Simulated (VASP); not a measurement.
# CoSi2 in VASP: single point with LDA

Aim: the single point of CoSi2 with LDA.

Everything below comes from runs of VASP 6.6.1. Logs are shortened: lines on timing, memory, paths and dates and some standing lists are left out, and cuts for length are marked.

## 1. The cell of the first run

The cell holds a slab with vacuum, 21 atoms: a = 3.730 Å, b = 5.274 Å, c = 25.189 Å, α = 90.00°, β = 90.00°, γ = 90.00°.

## 2. Single point, LDA

File INCAR:

```
PREC     = Accurate       # precision mode
ENCUT    = 520            # plane-wave cutoff, eV
EDIFF    = 1E-6           # SCF threshold, eV
ISMEAR   = 1              # smearing method
SIGMA    = 0.1            # smearing width, eV
LREAL    = F              # projectors in reciprocal space
LASPH    = T              # aspherical terms in the spheres
NELM     = 120            # most SCF steps
ALGO     = Normal         # electronic algorithm
ISIF     = 2              # what is computed and relaxed
LWAVE    = F              # write WAVECAR
LCHARG   = F              # write CHGCAR
LDIPOL   = T            
IDIPOL   = 3            
DIPOL    = 0.5 0.5 0.500
NBANDS   = 76             # bands
GGA_COMPAT= F            
NELMDL   = -8
```

File KPOINTS:

```
regular mesh
0
Gamma
  7 5 1
```

File POSCAR:

```
CoSi2
1.0
    3.7295145534      0.0000000000      0.0000000000
    0.0000000000      5.2743300288      0.0000000000
    0.0000000000      0.0000000000     25.1885195689
Co Si
7 14
Direct
    0.0000000000      0.0000000000      0.2777428292
    0.5000000000      0.5000000000      0.3523701981
    0.0000000000      0.0000000000      0.4256803657
    0.5000000000      0.5000000000      0.5000000249
    0.0000000000      0.0000000000      0.5743196469
    0.5000000000      0.5000000000      0.6476298090
    0.0000000000      0.0000000000      0.7222570323
    0.5000000000      0.2474300196      0.2803782751
    0.5000000000      0.7525699804      0.2803782751
    0.0000000000      0.7528957088      0.3512688040
    0.0000000000      0.2471042912      0.3512688040
    0.5000000000      0.2499195096      0.4260525942
    0.5000000000      0.7500804904      0.4260525942
    0.0000000000      0.7527948516      0.5000000193
    0.0000000000      0.2472051484      0.5000000193
    0.5000000000      0.2499194631      0.5739474459
    0.5000000000      0.7500805369      0.5739474459
    0.0000000000      0.7528957711      0.6487311816
    0.0000000000      0.2471042289      0.6487311816
    0.5000000000      0.2474301945      0.7196217268
    0.5000000000      0.7525698055      0.7196217268
```

Potentials or basis: VASP PAW LDA potentials, release 64 (Co, Si).

Run with:

```console
$ cat potpaw_LDA.64/Co/POTCAR potpaw_LDA.64/Si/POTCAR > POTCAR
$ mpirun -np 1 vasp_std > vasp.out
```

OUTCAR:

```text
PREC = Accurate
   ENCUT = 520
   EDIFF = 1E-6
   ISMEAR = 1
   LREAL = F
   LASPH = T
   NELM = 120
   ISIF = 2
   NELMDL = -8

 ion  position               nearest neighbor table
   1  0.000  0.000  0.278-  10 2.26  11 2.26   8 2.28   9 2.28   8 2.28   9 2.28
   2  0.500  0.500  0.352-   8 2.25   9 2.25  12 2.28  13 2.28  10 2.29  11 2.29  10 2.29  11 2.29

   3  0.000  0.000  0.426-  14 2.28  15 2.28  10 2.28  11 2.28  12 2.28  13 2.28  12 2.28  13 2.28

   4  0.500  0.500  0.500-  16 2.28  17 2.28  12 2.28  13 2.28  14 2.29  15 2.29  14 2.29  15 2.29

   5  0.000  0.000  0.574-  14 2.28  15 2.28  18 2.28  19 2.28  16 2.28  17 2.28  16 2.28  17 2.28

   6  0.500  0.500  0.648-  20 2.25  21 2.25  16 2.28  17 2.28  18 2.29  19 2.29  18 2.29  19 2.29

   7  0.000  0.000  0.722-  18 2.26  19 2.26  20 2.28  21 2.28  20 2.28  21 2.28
   8  0.500  0.247  0.280-   2 2.25   1 2.28   1 2.28  11 2.58  11 2.58   9 2.61   9 2.66
   9  0.500  0.753  0.280-   2 2.25   1 2.28   1 2.28  10 2.58  10 2.58   8 2.61   8 2.66
  10  0.000  0.753  0.351-   1 2.26   3 2.28   2 2.29   2 2.29   9 2.58   9 2.58  11 2.61  13 2.65
                            13 2.65  11 2.67
  11  0.000  0.247  0.351-   1 2.26   3 2.28   2 2.29   2 2.29   8 2.58   8 2.58  10 2.61  12 2.65
                            12 2.65  10 2.67
  12  0.500  0.250  0.426-   2 2.28   4 2.28   3 2.28   3 2.28  15 2.64  15 2.64  13 2.64  13 2.64
                            11 2.65  11 2.65
  13  0.500  0.750  0.426-   2 2.28   4 2.28   3 2.28   3 2.28  14 2.64  14 2.64  12 2.64  12 2.64
                            10 2.65  10 2.65
  14  0.000  0.753  0.500-   5 2.28   3 2.28   4 2.29   4 2.29  15 2.61  13 2.64  13 2.64  17 2.64
                            17 2.64  15 2.67
  15  0.000  0.247  0.500-   5 2.28   3 2.28   4 2.29   4 2.29  14 2.61  12 2.64  12 2.64  16 2.64
                            16 2.64  14 2.67
  16  0.500  0.250  0.574-   6 2.28   4 2.28   5 2.28   5 2.28  15 2.64  15 2.64  17 2.64  17 2.64
                            19 2.65  19 2.65
  17  0.500  0.750  0.574-   6 2.28   4 2.28   5 2.28   5 2.28  14 2.64  14 2.64  16 2.64  16 2.64
                            18 2.65  18 2.65
  18  0.000  0.753  0.649-   7 2.26   5 2.28   6 2.29   6 2.29  21 2.58  21 2.58  19 2.61  17 2.65
                            17 2.65  19 2.67
  19  0.000  0.247  0.649-   7 2.26   5 2.28   6 2.29   6 2.29  20 2.58  20 2.58  18 2.61  16 2.65
                            16 2.65  18 2.67
  20  0.500  0.247  0.720-   6 2.25   7 2.28   7 2.28  19 2.58  19 2.58  21 2.61  21 2.66
  21  0.500  0.753  0.720-   6 2.25   7 2.28   7 2.28  18 2.58  18 2.58  20 2.61  20 2.66

  LATTYP: Found a simple orthorhombic cell.
 ALAT       =     3.7295145534
 B/A-ratio  =     1.4142135533
 C/A-ratio  =     6.7538332961

  Lattice vectors:

 A1 = (   3.7295145534,   0.0000000000,   0.0000000000)
 A2 = (   0.0000000000,   5.2743300288,   0.0000000000)
 A3 = (   0.0000000000,   0.0000000000,  25.1885195689)

Analysis of symmetry for initial positions (statically):
=====================================================================
 Subroutine PRICEL returns:
 Original cell was already a primitive cell.

 Routine SETGRP: Setting up the symmetry group for a
 simple orthorhombic supercell.

 Subroutine GETGRP returns: Found  8 space group operations
 (whereof  8 operations were pure point group operations)
 out of a pool of  8 trial point group operations.

The static configuration has the point symmetry D_2h.

Analysis of symmetry for dynamics (positions and initial velocities):
=====================================================================
 Subroutine PRICEL returns:
 Original cell was already a primitive cell.

 Routine SETGRP: Setting up the symmetry group for a
 simple orthorhombic supercell.

 Subroutine GETGRP returns: Found  8 space group operations
 (whereof  8 operations were pure point group operations)
 out of a pool of  8 trial point group operations.

The dynamic configuration has the point symmetry D_2h.

 Subroutine INISYM returns: Found  8 space group operations
 (whereof  8 operations are pure point group operations),
 and found     1 'primitive' translations

----------------------------------------------------------------------------------------

                                     Primitive cell

  volume of cell :     495.4756

  direct lattice vectors                    reciprocal lattice vectors
     3.729514553  0.000000000  0.000000000     0.268131411  0.000000000  0.000000000
     0.000000000  5.274330029  0.000000000     0.000000000  0.189597540  0.000000000
     0.000000000  0.000000000 25.188519569     0.000000000  0.000000000  0.039700626

  length of vectors
     3.729514553  5.274330029 25.188519569     0.268131411  0.189597540  0.039700626

  position of ions in fractional coordinates (direct lattice)
     0.000000000  0.000000000  0.277742829
     0.500000000  0.500000000  0.352370198
     0.000000000  0.000000000  0.425680366
     0.500000000  0.500000000  0.500000025
     0.000000000  0.000000000  0.574319647
     0.500000000  0.500000000  0.647629809
[... 13 lines left out ...]
     0.500000000  0.247430194  0.719621727
     0.500000000  0.752569806  0.719621727

  ion indices of the primitive-cell ions
   primitive index   ion index
                 1           1
                 2           2
                 3           3
                 4           4
                 5           5
                 6           6
[... 13 lines left out ...]
                20          20
                21          21

----------------------------------------------------------------------------------------

 KPOINTS: regular mesh

Automatic generation of k-mesh.
 Grid dimensions read from file:
 generate k-points for:    7    5    1

 Generating k-lattice:

  Cartesian coordinates                     Fractional coordinates (reciprocal lattice)
     0.038304487  0.000000000  0.000000000     0.142857143  0.000000000  0.000000000
     0.000000000  0.037919508  0.000000000     0.000000000  0.200000000  0.000000000
     0.000000000  0.000000000  0.039700626     0.000000000  0.000000000  1.000000000

  Length of vectors
     0.038304487  0.037919508  0.039700626

  Shift w.r.t. Gamma in fractional coordinates (k-lattice)
     0.000000000  0.000000000  0.000000000

 Subroutine IBZKPT returns following result:
 ===========================================

 Found     12 irreducible k-points:

 Following reciprocal coordinates:
            Coordinates               Weight
  0.000000  0.000000  0.000000      1.000000
  0.142857  0.000000  0.000000      2.000000
  0.285714  0.000000  0.000000      2.000000
  0.428571  0.000000  0.000000      2.000000
  0.000000  0.200000  0.000000      2.000000
  0.142857  0.200000  0.000000      4.000000
  0.285714  0.200000  0.000000      4.000000
  0.428571  0.200000  0.000000      4.000000
  0.000000  0.400000  0.000000      2.000000
  0.142857  0.400000  0.000000      4.000000
  0.285714  0.400000  0.000000      4.000000
  0.428571  0.400000  0.000000      4.000000
   k-points           NKPTS =     12   k-points in BZ     NKDIM =     12   number of bands    NBANDS=     76
   number of dos      NEDOS =    301   number of ions     NIONS =     21
   total plane-waves  NPLWV = 215040
   dimension x,y,z NGX =    28 NGY =   40 NGZ =  192
   dimension x,y,z NGXF=    56 NGYF=   80 NGZF=  384
   ions per type =               7  14
   NGX,Y,Z   is equivalent  to a cutoff of  12.48, 12.61, 12.67 a.u.
   NGXF,Y,Z  is equivalent  to a cutoff of  24.96, 25.22, 25.34 a.u.
 SYSTEM =  unknown system
   PREC   = accura    normal or accurate (medium, high low for compatibility)
   ISTART =      0    job   : 0-new  1-cont  2-samecut
   ICHARG =      2    charge: 1-file 2-atom 10-const
   ISPIN  =      1    spin polarized calculation?
   LNONCOLLINEAR =      F non collinear calculations
   LSORBIT =      F    spin-orbit coupling
   LASPH  =      T    aspherical Exc in radial PAW
   ENCUT  =  520.0 eV  38.22 Ry    6.18 a.u.   6.93  9.81 46.83*2*pi/ulx,y,z
   NELM   =    120;   NELMIN=  2; NELMDL= -8     # of ELM steps
   EDIFF  = 0.1E-05   stopping-criterion for ELM
   LREAL  =      F    real-space projection
[... 7 lines left out ...]
   TEBEG  =    0.0;   TEEND  =   0.0 temperature during run
   PSTRESS=    0.0 pullay stress
   NELECT =     119.0000    total number of electrons
   NUPDOWN=      -1.0000    fix difference up-down
   EMIN   =  10.00;   EMAX   =-10.00  energy-range for DOS
   EFERMI =   0.00;   METHOD = LEGACY
   ISMEAR =     1;   SIGMA  =   0.10  broadening in eV -4-tet -1-fermi 0-gaus
   EFERMI_NEDOS =   21; number of points for ismear=-14 and -15
   IALGO  =     38    algorithm
   IMIX   =      4    mixing-type and parameters
     AMIX     =   0.40;   BMIX     =  1.00
     AMIX_MAG =   1.60;   BMIX_MAG =  1.00
  volume/ion in A,a.u.               =      23.59       159.22
  Fermi-wavevector in a.u.,A,eV,Ry     =   1.017614  1.923012 14.089353  1.035538
  Thomas-Fermi vector in A             =   2.151025
   LORBIT       =      0    0 simple, 1 ext, 2 COOP (PROOUT), +10 PAW based schemes
   GGA     = CA    functional components
   LHFCALC =     F    Hartree Fock is set to
   AEXX    =    0.0000 exact exchange contribution
   IVDW    =     0    specifies the selected vdW correction
   LEPSILON=     F    determine dielectric tensor
   LRPA    =     F    only Hartree local field effects (RPA)
 non-spin polarized calculation
 Methfessel and Paxton  Order N= 1 SIGMA  =   0.10
  energy-cutoff  :      520.00
  volume of cell :      495.48
 maximum number of plane-waves:     13384
 NGX is ok and might be reduce to    28
   NGX = 13   NGY = 19   NGZ = 93

 dipolmoment           0.000000      0.000000      0.000000 electrons x Angstroem

 number of electron     118.9999961 magnetization

 dipolmoment           0.000000      0.000000     -0.000001 electrons x Angstroem

 Free energy of the ion-electron system (eV)
  ---------------------------------------------------
  ext. energy  EPLUGINS =         0.00000000
  ---------------------------------------------------
  free energy    TOTEN  =      -148.44577411 eV

  energy without entropy =     -148.45207120  energy(sigma->0) =     -148.44787314

 E-fermi :   3.0756     XC(G=0):  -7.0906

 val. band max:        3.0683976032   @ k =   0.1429   0.0000   0.0000
 cond. band min:       3.1455798212   @ k =   0.2857   0.4000   0.0000
 fundamental gap:      0.0771822180
 Fermi energy:         3.0756264711

 k-point     1 :       0.0000    0.0000    0.0000
  band No.  band energies     occupation
      1     -10.1980      2.00000
      2      -9.6724      2.00000
      3      -8.7988      2.00000
      4      -7.5375      2.00000
      5      -6.0718      2.00000
      6      -5.9836      2.00000
[... 63 lines left out ...]
     70       6.3675      0.00000
     71       6.5503      0.00000
[... 812 lines left out ...]
     70       5.7831      0.00000
     71       6.0064      0.00000
 [bands above 71 left out]

------------------------ aborting loop because EDIFF is reached ----------------------------------------

 vacuum level on the upper side and lower side of the slab       (xc-potential included)        -0.179        -0.179

  FORCE on cell =-STRESS in cart. coord.  units (eV):
  Direction    XX          YY          ZZ          XY          YZ          ZX
  --------------------------------------------------------------------------------------
  -------------------------------------------------------------------------------------
  Total       -6.4732349     -1.8062734      0.8106237      0.0000000      0.0000000      0.0000000
  in kB      -20.9319504     -5.8407929      2.6212452      0.0000000      0.0000000      0.0000000
  external PRESSURE =      -8.0504994 kB  Pullay stress =       0.0000000 kB

 VOLUME and BASIS-vectors are now :
 -----------------------------------------------------------------------------
  energy-cutoff  :      520.00
  volume of cell :      495.48
      direct lattice vectors                 reciprocal lattice vectors
     3.729514553  0.000000000  0.000000000     0.268131411  0.000000000  0.000000000
     0.000000000  5.274330029  0.000000000     0.000000000  0.189597540  0.000000000
     0.000000000  0.000000000 25.188519569     0.000000000  0.000000000  0.039700626

 POSITION                                       TOTAL-FORCE (eV/Angst)
 -----------------------------------------------------------------------------------
      0.00000      0.00000      6.99593         0.000000      0.000000     -0.052197
      1.86476      2.63717      8.87568        -0.000000      0.000000      0.074868
      0.00000      0.00000     10.72226        -0.000000      0.000000      0.007027
      1.86476      2.63717     12.59426        -0.000000      0.000000      0.000000
      0.00000      0.00000     14.46626        -0.000000      0.000000     -0.007027
      1.86476      2.63717     16.31284        -0.000000      0.000000     -0.074868
[... 13 lines left out ...]
      1.86476      1.30503     18.12621         0.000000     -0.014282      0.034891
      1.86476      3.96930     18.12621        -0.000000      0.014282      0.034891
 -----------------------------------------------------------------------------------
    total drift:                                0.000000      0.000000     -0.000072

  FREE ENERGIE OF THE ION-ELECTRON SYSTEM (eV)
  ---------------------------------------------------
  free  energy   TOTEN  =      -148.4457741056 eV

  energy  without entropy=     -148.4520711976  energy(sigma->0) =     -148.44787314

 vacuum level on the upper side and lower side of the slab         8.083         8.083
```

Wall time 31 min (1 thread of Oxide Virtual Turin-like, shared host); peak memory 0.54 GiB.

What came out:

* Free energy: -148.4458 eV
* Largest force: 0.075 eV/Å
* Band gap on the k mesh: zero (an odd number of electrons rules out a gap without spin polarisation)

Forces on the atoms (eV/Å):
```
Co   0.000  0.000 -0.052
Co   0.000  0.000  0.075
Co   0.000  0.000  0.007
Co   0.000  0.000  0.000
Co   0.000  0.000 -0.007
Co   0.000  0.000 -0.075
Co   0.000  0.000  0.052
Si   0.000 -0.014 -0.035
Si   0.000  0.014 -0.035
Si   0.000 -0.052 -0.006
Si   0.000  0.052 -0.006
Si   0.000 -0.025  0.003
Si   0.000  0.025  0.003
Si   0.000 -0.052  0.000
Si   0.000  0.052  0.000
Si   0.000 -0.025 -0.003
Si   0.000  0.025 -0.003
Si   0.000 -0.052  0.006
Si   0.000  0.052  0.006
Si   0.000 -0.014  0.035
Si   0.000  0.014  0.035
```

Caveat: an odd number of electrons without spin polarisation forces a metal; a magnetic or distorted state may lie lower. Spin polarisation is off, so any magnetic state and its effect on volume and gap are missing.

The gap in the log of VASP goes by the Fermi energy; the results here count the filled bands.